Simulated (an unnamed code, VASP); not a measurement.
## One calculation of Be, two programs

```xyz
2
Lattice="2.2541 0.0000 0.0000 -1.1270 1.9521 0.0000 0.0000 0.0000 3.5608" Properties=species:S:1:pos:R:3 pbc="T T T"
Be    0.0000    1.3014    0.8902
Be    1.1270    0.6507    2.6706
```

Alike in both runs: task single point; functional PBEsol; k mesh 25 × 25 × 14; occupations fermi-dirac, width 0.05 eV; no spin polarisation.

|  | VASP | unnamed code |
| --- | --- | --- |
| version | VASP 6.6.1 | unnamed code |
| potentials or method | VASP PAW PBE potentials, release 64 (Be) | PAW with the unnamed code's default frozen-core files, scalar-relativistic |
| plane-wave cutoff (eV) | 520 | 420 |
| valence electrons in the cell | 4 | 4 |

VASP gave:

- pressure (GPa): 0.4

Problem. What did the unnamed code give for the same quantities?

Solution. Pressure (GPa): 0.0.

VASP's potentials were made for PBE, not for PBEsol.

Time and hardware:

- unnamed code: 3.5 s of wall time on 1 thread of an Arm Neoverse V2, started by `dft run input.yaml --threads 1 --pin off --max-ram 3072MiB --backend cpu --events-out ev --progress --plain --runs-dir out`.

Each run was timed once on a shared host, so it is rough. A run may also have computed things that aren't shown. The unnamed code was a development build.
